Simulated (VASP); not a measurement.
# Ag (Fm-3m) in VASP: notebook

The runs below take Ag through single point, relaxation of cell and atoms, with PBEsol.

All numbers are computed with VASP 6.6.1; they aren't measurements. Logs are shortened: lines on timing, memory, paths and dates and some standing lists are left out, and cuts for length are marked.

## (1) The cell of the first run

It takes space group Fm-3m (No. 225, cubic). The conventional cell has a = 4.054 Å, b = 4.054 Å, c = 4.054 Å, α = 90.00°, β = 90.00°, γ = 90.00°. Within 3.8 Å of Ag (site symmetry m-3m) lie 12 Ag at 2.87 Å.

## (2) Single point, PBEsol

File INCAR:

```
SYSTEM = Ag
ALGO = Normal ; EDIFF = 1E-6
ENCUT = 500 ; GGA = PS
GGA_COMPAT = .False. ; ISIF = 2
ISMEAR = -1 ; LASPH = .True.
LCHARG = .False. ; LREAL = .False.
LWAVE = .False. ; NBANDS = 12
NELM = 120 ; PREC = Accurate
SIGMA = 0.1
```

File KPOINTS:

```
k-points
0
Gamma
  20 20 20
  0 0 0
```

File POSCAR:

```
Ag
1.0
    0.0000000000      2.0271315773      2.0271315773
    2.0271315773      0.0000000000      2.0271315773
    2.0271315773      2.0271315773      0.0000000000
Ag
1
Direct
    0.0000000000      0.0000000000      0.0000000000
```

Potentials or basis: VASP PAW PBE potentials, release 64 (Ag).

Run with:

```sh
cat potpaw_PBE.64/Ag/POTCAR > POTCAR
mpirun -np 1 vasp_std > vasp.out
```

OUTCAR:

```text
SYSTEM = Ag
   EDIFF = 1E-6
   ENCUT = 500
   GGA = PS
   ISIF = 2
   ISMEAR = -1
   LASPH = .True.
   LREAL = .False.
   NELM = 120
   PREC = Accurate

 ion  position               nearest neighbor table
   1  0.000  0.000  0.000-

  LATTYP: Found a face centered cubic cell.
 ALAT       =     4.0542631546

  Lattice vectors:

 A1 = (   0.0000000000,   2.0271315773,   2.0271315773)
 A2 = (   2.0271315773,   0.0000000000,   2.0271315773)
 A3 = (   2.0271315773,   2.0271315773,   0.0000000000)

Analysis of symmetry for initial positions (statically):
=====================================================================
 Subroutine PRICEL returns:
 Original cell was already a primitive cell.

 Routine SETGRP: Setting up the symmetry group for a
 face centered cubic supercell.

 Subroutine GETGRP returns: Found 48 space group operations
 (whereof 48 operations were pure point group operations)
 out of a pool of 48 trial point group operations.

The static configuration has the point symmetry O_h .

Analysis of symmetry for dynamics (positions and initial velocities):
=====================================================================
 Subroutine PRICEL returns:
 Original cell was already a primitive cell.

 Routine SETGRP: Setting up the symmetry group for a
 face centered cubic supercell.

 Subroutine GETGRP returns: Found 48 space group operations
 (whereof 48 operations were pure point group operations)
 out of a pool of 48 trial point group operations.

The dynamic configuration has the point symmetry O_h .

 Subroutine INISYM returns: Found 48 space group operations
 (whereof 48 operations are pure point group operations),
 and found     1 'primitive' translations

----------------------------------------------------------------------------------------

                                     Primitive cell

  volume of cell :      16.6600

  direct lattice vectors                    reciprocal lattice vectors
     0.000000000  2.027131577  2.027131577    -0.246653945  0.246653945  0.246653945
     2.027131577  0.000000000  2.027131577     0.246653945 -0.246653945  0.246653945
     2.027131577  2.027131577  0.000000000     0.246653945  0.246653945 -0.246653945

  length of vectors
     2.866796969  2.866796969  2.866796969     0.427217164  0.427217164  0.427217164

  position of ions in fractional coordinates (direct lattice)
     0.000000000  0.000000000  0.000000000

  ion indices of the primitive-cell ions
   primitive index   ion index
                 1           1

----------------------------------------------------------------------------------------

 KPOINTS: k-points

Automatic generation of k-mesh.
 Grid dimensions read from file:
 generate k-points for:   20   20   20

 Generating k-lattice:

  Cartesian coordinates                     Fractional coordinates (reciprocal lattice)
    -0.012332697  0.012332697  0.012332697     0.050000000  0.000000000  0.000000000
     0.012332697 -0.012332697  0.012332697     0.000000000  0.050000000  0.000000000
     0.012332697  0.012332697 -0.012332697     0.000000000  0.000000000  0.050000000

  Length of vectors
     0.021360858  0.021360858  0.021360858

  Shift w.r.t. Gamma in fractional coordinates (k-lattice)
     0.000000000  0.000000000  0.000000000

 Subroutine IBZKPT returns following result:
 ===========================================

 Found    256 irreducible k-points:

 Following reciprocal coordinates:
            Coordinates               Weight
  0.000000  0.000000  0.000000      1.000000
  0.050000  0.000000  0.000000      8.000000
  0.100000  0.000000  0.000000      8.000000
  0.150000  0.000000  0.000000      8.000000
  0.200000  0.000000  0.000000      8.000000
  0.250000  0.000000  0.000000      8.000000
[... 16 lines left out ...]
 -0.400000  0.050000  0.000000     24.000000
 -0.350000  0.050000  0.000000     24.000000
 [... further k-points ...]
   k-points           NKPTS =    256   k-points in BZ     NKDIM =    256   number of bands    NBANDS=     12
   number of dos      NEDOS =    301   number of ions     NIONS =      1
   total plane-waves  NPLWV =  13824
   dimension x,y,z NGX =    24 NGY =   24 NGZ =   24
   dimension x,y,z NGXF=    48 NGYF=   48 NGZF=   48
   ions per type =               1
   NGX,Y,Z   is equivalent  to a cutoff of  13.92, 13.92, 13.92 a.u.
   NGXF,Y,Z  is equivalent  to a cutoff of  27.84, 27.84, 27.84 a.u.
 SYSTEM =  Ag
   PREC   = accura    normal or accurate (medium, high low for compatibility)
   ISTART =      0    job   : 0-new  1-cont  2-samecut
   ICHARG =      2    charge: 1-file 2-atom 10-const
   ISPIN  =      1    spin polarized calculation?
   LNONCOLLINEAR =      F non collinear calculations
   LSORBIT =      F    spin-orbit coupling
   LASPH  =      T    aspherical Exc in radial PAW
   ENCUT  =  500.0 eV  36.75 Ry    6.06 a.u.   5.23  5.23  5.23*2*pi/ulx,y,z
   NELM   =    120;   NELMIN=  2; NELMDL= -5     # of ELM steps
   EDIFF  = 0.1E-05   stopping-criterion for ELM
   LREAL  =      F    real-space projection
[... 7 lines left out ...]
   TEBEG  =    0.0;   TEEND  =   0.0 temperature during run
   PSTRESS=    0.0 pullay stress
   NELECT =      11.0000    total number of electrons
   NUPDOWN=      -1.0000    fix difference up-down
   EMIN   =  10.00;   EMAX   =-10.00  energy-range for DOS
   EFERMI =   0.00;   METHOD = LEGACY
   ISMEAR =    -1;   SIGMA  =   0.10  broadening in eV -4-tet -1-fermi 0-gaus
   EFERMI_NEDOS =   21; number of points for ismear=-14 and -15
   IALGO  =     38    algorithm
   IMIX   =      4    mixing-type and parameters
     AMIX     =   0.40;   BMIX     =  1.00
     AMIX_MAG =   1.60;   BMIX_MAG =  1.00
  volume/ion in A,a.u.               =      16.66       112.43
  Fermi-wavevector in a.u.,A,eV,Ry     =   1.425543  2.693886 27.649407  2.032174
  Thomas-Fermi vector in A             =   2.545916
   LORBIT       =      0    0 simple, 1 ext, 2 COOP (PROOUT), +10 PAW based schemes
   GGA     = PS    functional components
   LHFCALC =     F    Hartree Fock is set to
   AEXX    =    0.0000 exact exchange contribution
   IVDW    =     0    specifies the selected vdW correction
   LEPSILON=     F    determine dielectric tensor
   LRPA    =     F    only Hartree local field effects (RPA)
 non-spin polarized calculation
  energy-cutoff  :      500.00
  volume of cell :       16.66
 maximum number of plane-waves:       444
 NGX is ok and might be reduce to    24

 number of electron      11.0000001 magnetization

 Free energy of the ion-electron system (eV)
  ---------------------------------------------------
  ext. energy  EPLUGINS =         0.00000000
  ---------------------------------------------------
  free energy    TOTEN  =        -3.31494715 eV

  energy without entropy =       -3.30755191  energy(sigma->0) =       -3.31124953

 E-fermi :   8.5502     XC(G=0): -12.5509

 val. band max:        8.5088785418   @ k =   0.5000   0.3500   0.1500
 cond. band min:       8.6042579063   @ k =   0.5000   0.1000   0.0000
 fundamental gap:      0.0953793645
 Fermi energy:         8.5502230568

 k-point     1 :       0.0000    0.0000    0.0000
  band No.  band energies     occupation
      1       0.5539      2.00000
      2       3.7016      2.00000
      3       3.7016      2.00000
      4       3.7016      2.00000
      5       4.7921      2.00000
      6       4.7921      2.00000
      7      24.5912      0.00000
      8      28.3009      0.00000
      9      28.3009      0.00000
     10      28.3009      0.00000
     11      33.1796      0.00000
     12      34.4600      0.00000

 k-point     2 :       0.0500    0.0000    0.0000
  band No.  band energies     occupation
      1       0.6339      2.00000
      2       3.6818      2.00000
      3       3.7246      2.00000
      4       3.7246      2.00000
      5       4.7828      2.00000
      6       4.7828      2.00000
      7      24.6186      0.00000
      8      27.5999      0.00000
      9      28.3407      0.00000
     10      28.3407      0.00000
     11      33.3791      0.00000
     12      34.3544      0.00000

 k-point     3 :       0.1000    0.0000    0.0000
  band No.  band energies     occupation
      1       0.8672      2.00000
      2       3.6324      2.00000
      3       3.7863      2.00000
      4       3.7863      2.00000
      5       4.7626      2.00000
      6       4.7626      2.00000
      7      24.5391      0.00000
      8      26.2664      0.00000
      9      28.4443      0.00000
     10      28.4443      0.00000
     11      32.6888      0.00000
     12      34.0018      0.00000
[... 286 lines left out ...]
 k-point    23 :      -0.4000    0.0500    0.0000
  band No.  band energies     occupation
      1       2.1073      2.00000
      2       3.6981      2.00000
      3       3.7479      2.00000
      4       5.3484      2.00000
      5       5.4417      2.00000
      6       7.1462      2.00000
      7      13.8275      0.00000
      8      23.9405      0.00000
      9      26.0530      0.00000
     10      27.1653      0.00000
     11      31.7244      0.00000
     12      32.0033      0.00000

 k-point    24 :      -0.3500    0.0500    0.0000
  band No.  band energies     occupation
      1       2.1580      2.00000
      2       3.7582      2.00000
      3       3.8014      2.00000
      4       5.0831      2.00000
      5       5.2541      2.00000
      6       6.1960      2.00000
      7      15.4818      0.00000
      8      24.1873      0.00000
      9      26.3146      0.00000
     10      27.9421      0.00000
     11      31.5408      0.00000
     12      31.7862      0.00000

 [... further k-points ...]
[... 5 lines left out ...]
  --------------------------------------------------------------------------------------
  -------------------------------------------------------------------------------------
  Total       -0.0187666     -0.0187666     -0.0187666     -0.0000000      0.0000000     -0.0000000
  in kB       -1.8047641     -1.8047641     -1.8047641     -0.0000000      0.0000000     -0.0000000
  external PRESSURE =      -1.8047641 kB  Pullay stress =       0.0000000 kB

 VOLUME and BASIS-vectors are now :
 -----------------------------------------------------------------------------
  energy-cutoff  :      500.00
  volume of cell :       16.66
      direct lattice vectors                 reciprocal lattice vectors
     0.000000000  2.027131577  2.027131577    -0.246653945  0.246653945  0.246653945
     2.027131577  0.000000000  2.027131577     0.246653945 -0.246653945  0.246653945
     2.027131577  2.027131577  0.000000000     0.246653945  0.246653945 -0.246653945

 POSITION                                       TOTAL-FORCE (eV/Angst)
 -----------------------------------------------------------------------------------
      0.00000      0.00000      0.00000         0.000000      0.000000      0.000000
 -----------------------------------------------------------------------------------
    total drift:                               -0.000000      0.000000     -0.000000

  FREE ENERGIE OF THE ION-ELECTRON SYSTEM (eV)
  ---------------------------------------------------
  free  energy   TOTEN  =        -3.3149471542 eV

  energy  without entropy=       -3.3075519071  energy(sigma->0) =       -3.31124953
```

Wall time 65 s (1 thread of Intel Xeon 8259CL, shared host); peak memory 0.18 GiB.

What came out:

| Quantity | Value |
| --- | --- |
| Free energy | -3.3149 eV |
| Pressure | -0.2 GPa |
| Band gap on the k mesh | zero (an odd number of electrons rules out a gap without spin polarisation) |

Caveat: the PAW data sets were made with another functional, which shifts forces and pressure a little.

## (3) Relaxation of cell and atoms, PBEsol

This run uses another cell than the first one, of 17.10 Å³/atom.

File INCAR:

```
  PREC = Accurate
  ENCUT = 500
  EDIFF = 1E-7
  ISMEAR = -1
  SIGMA = 0.1
  LREAL = False
  LASPH = True
  NELM = 120
  ALGO = Normal
  ISIF = 3
  LWAVE = False
  LCHARG = False
  GGA = PS
  IBRION = 2
  NSW = 80
  EDIFFG = -0.02
  GGA_COMPAT = False
  NELMIN = 4
```

File KPOINTS:

```
Automatic mesh
0
Gamma
  20 20 20
```

File POSCAR:

```
Ag
1.0
    0.0000000000      2.0450000000      2.0450000000
    2.0450000000      0.0000000000      2.0450000000
    2.0450000000      2.0450000000      0.0000000000
Ag
1
Direct
    0.0000000000      0.0000000000      0.0000000000
```

Potentials or basis: VASP PAW PBE potentials, release 64 (Ag).

Run with:

```sh
cat potpaw_PBE.64/Ag/POTCAR > POTCAR
mpirun -np 1 vasp_std > vasp.out
```

OUTCAR:

```text
PREC = Accurate
   ENCUT = 500
   EDIFF = 1E-7
   ISMEAR = -1
   LREAL = False
   LASPH = True
   NELM = 120
   ISIF = 3
   GGA = PS
   IBRION = 2
   NSW = 80
   EDIFFG = -0.02
   NELMIN = 4

 ion  position               nearest neighbor table
   1  0.000  0.000  0.000-

  LATTYP: Found a face centered cubic cell.
 ALAT       =     4.0900000000

  Lattice vectors:

 A1 = (   0.0000000000,   2.0450000000,   2.0450000000)
 A2 = (   2.0450000000,   0.0000000000,   2.0450000000)
 A3 = (   2.0450000000,   2.0450000000,   0.0000000000)

Analysis of symmetry for initial positions (statically):
=====================================================================
 Subroutine PRICEL returns:
 Original cell was already a primitive cell.

 Routine SETGRP: Setting up the symmetry group for a
 face centered cubic supercell.

 Subroutine GETGRP returns: Found 48 space group operations
 (whereof 48 operations were pure point group operations)
 out of a pool of 48 trial point group operations.

The static configuration has the point symmetry O_h .

Analysis of symmetry for dynamics (positions and initial velocities):
=====================================================================
 Subroutine PRICEL returns:
 Original cell was already a primitive cell.

 Routine SETGRP: Setting up the symmetry group for a
 face centered cubic supercell.

 Subroutine GETGRP returns: Found 48 space group operations
 (whereof 48 operations were pure point group operations)
 out of a pool of 48 trial point group operations.

The dynamic configuration has the point symmetry O_h .

 Subroutine INISYM returns: Found 48 space group operations
 (whereof 48 operations are pure point group operations),
 and found     1 'primitive' translations

----------------------------------------------------------------------------------------

                                     Primitive cell
[... 125 lines left out ...]
 NGX is ok and might be reduce to    24

--------------------------------------- Ionic step        1  -------------------------------------------

 number of electron      10.9999999 magnetization

 Free energy of the ion-electron system (eV)
  ---------------------------------------------------
  ext. energy  EPLUGINS =         0.00000000
  ---------------------------------------------------
  free energy    TOTEN  =        -3.31050828 eV

  energy without entropy =       -3.30307078  energy(sigma->0) =       -3.30678953

------------------------ aborting loop because EDIFF is reached ----------------------------------------

  FORCE on cell =-STRESS in cart. coord.  units (eV):
  Direction    XX          YY          ZZ          XY          YZ          ZX
  --------------------------------------------------------------------------------------
  -------------------------------------------------------------------------------------
  Total       -0.3253470     -0.3253470     -0.3253470     -0.0000000      0.0000000     -0.0000000
  in kB      -30.4752586    -30.4752586    -30.4752586     -0.0000000      0.0000000     -0.0000000
  external PRESSURE =     -30.4752586 kB  Pullay stress =       0.0000000 kB
[... 57 lines left out ...]
--------------------------------------- Ionic step        3  -------------------------------------------

 number of electron      11.0000001 magnetization

 Free energy of the ion-electron system (eV)
  ---------------------------------------------------
  ext. energy  EPLUGINS =         0.00000000
  ---------------------------------------------------
  free energy    TOTEN  =        -3.31516131 eV

  energy without entropy =       -3.30776745  energy(sigma->0) =       -3.31146438

 E-fermi :   8.5747     XC(G=0): -12.5611

 val. band max:        8.5344192718   @ k =   0.5000   0.3500   0.1500
 cond. band min:       8.6267507641   @ k =   0.5000   0.1000   0.0000
 fundamental gap:      0.0923314923
 Fermi energy:         8.5747062000

 k-point     1 :       0.0000    0.0000    0.0000
  band No.  band energies     occupation
      1       0.5653      2.00000
      2       3.7194      2.00000
      3       3.7194      2.00000
      4       3.7194      2.00000
      5       4.8132      2.00000
      6       4.8132      2.00000
      7      24.6189      0.00000
      8      28.3387      0.00000
      9      28.3387      0.00000
[... 265 lines left out ...]
 k-point    24 :      -0.3500    0.0500    0.0000
  band No.  band energies     occupation
      1       2.1715      2.00000
      2       3.7761      2.00000
      3       3.8195      2.00000
      4       5.1037      2.00000
      5       5.2765      2.00000
      6       6.2175      2.00000
      7      15.5166      0.00000
      8      24.2176      0.00000
      9      26.3569      0.00000

 [... further k-points ...]

------------------------ aborting loop because EDIFF is reached ----------------------------------------

  FORCE on cell =-STRESS in cart. coord.  units (eV):
  Direction    XX          YY          ZZ          XY          YZ          ZX
  --------------------------------------------------------------------------------------
  -------------------------------------------------------------------------------------
  Total       -0.0002579     -0.0002579     -0.0002579      0.0000000      0.0000000      0.0000000
  in kB       -0.0248434     -0.0248434     -0.0248434      0.0000000      0.0000000      0.0000000
  external PRESSURE =      -0.0248434 kB  Pullay stress =       0.0000000 kB
[... 16 lines left out ...]
  FREE ENERGIE OF THE ION-ELECTRON SYSTEM (eV)
  ---------------------------------------------------
  free  energy   TOTEN  =        -3.3151613128 eV

  energy  without entropy=       -3.3077674467  energy(sigma->0) =       -3.31146438

 reached required accuracy - stopping structural energy minimisation
```

OSZICAR:

```text
N       E                     dE             d eps       ncg     rms          rms(c)
DAV:   1     0.426284329833E+02    0.42628E+02   -0.56373E+03  4792   0.107E+03
DAV:   2    -0.329428976775E+01   -0.45923E+02   -0.43904E+02  4722   0.203E+02
[... 22 lines left out ...]
DAV:   1    -0.337190164461E+01   -0.59100E-01   -0.10749E+00  4677   0.129E+01    0.154E+00
DAV:   2    -0.331695047586E+01    0.54951E-01   -0.23638E-01  4661   0.534E+00    0.511E-01
DAV:   3    -0.331551811730E+01    0.14324E-02   -0.36394E-03  4767   0.608E-01    0.338E-01
DAV:   4    -0.331515912892E+01    0.35899E-03   -0.48061E-04  4862   0.212E-01    0.129E-02
DAV:   5    -0.331516062282E+01   -0.14939E-05   -0.16082E-05  4991   0.396E-02    0.604E-03
DAV:   6    -0.331516131240E+01   -0.68958E-06   -0.10034E-06  4942   0.118E-02    0.515E-04
DAV:   7    -0.331516131280E+01   -0.40450E-09   -0.31261E-09  2686   0.648E-04
   3 F= -.33151613E+01 E0= -.33114644E+01  d E =-.465303E-02
```

CONTCAR:

```text
Ag
   1.00000000000000
    -0.0000000000000000    2.0259812334207230    2.0259812334207230
     2.0259812334207230    0.0000000000000000    2.0259812334207230
     2.0259812334207230    2.0259812334207230   -0.0000000000000000
  Ag
     1
Direct
     0.0000000000000000    0.0000000000000000    0.0000000000000000

  0.00000000E+00  0.00000000E+00  0.00000000E+00
```

Run time: 1.7 min. Hardware: 1 thread of Intel Xeon 8259CL, shared host; peak memory 0.18 GiB.

Results:

```yaml
Free_energy: -3.3152 eV
Relaxed_volume: 16.63 Å³/atom
Relaxed_cell: a = 2.865 Å, b = 2.865 Å, c = 2.865 Å, α = 60.00°, β = 60.00°, γ = 60.00°
Space_group_after_relaxing_to_0.1_Å: Fm-3m (No. 225)
Energy_gained_by_relaxing: 4.7 meV/atom
Ionic_steps: 3
Pressure_after_relaxing: 0.0 GPa
Band_gap_on_the_k_mesh: zero (an odd number of electrons rules out a gap without spin polarisation)
```

The path:
```tsv
step	energy change (eV)	largest force (eV/Å)	pressure (GPa)	volume (Å³)
1	0.0000	0.0000	-3.05	17.10
2	-0.0023	0.0000	2.42	16.31
3	-0.0047	0.0000	0.00	16.63
```

Final structure:
```
Ag
1.0
     0.00000    2.02598    2.02598
     2.02598    0.00000    2.02598
     2.02598    2.02598    0.00000
Ag
1
Cartesian
  0.0000 0.0000 0.0000
```

Levels at points of the mesh, in eV from the Fermi level:
```
           k point  band 3  band 4  band 5  band 6  band 7  band 8  band 9
(0.00, 0.00, 0.00)   -4.86   -4.86   -3.76   -3.76   16.04   19.76   19.76
(0.50, 0.00, 0.00)   -4.88   -2.93   -2.93   -0.52    3.73   15.28   18.07
(0.50, 0.50, 0.00)   -2.96   -2.71   -2.71    1.52    6.92   10.73   10.73
```

Caveat: the PAW data sets were made with another functional, which shifts forces and pressure a little.

(Part 1 of 2 ends here.)

The gap in the log of VASP goes by the Fermi energy; the results here count the filled bands.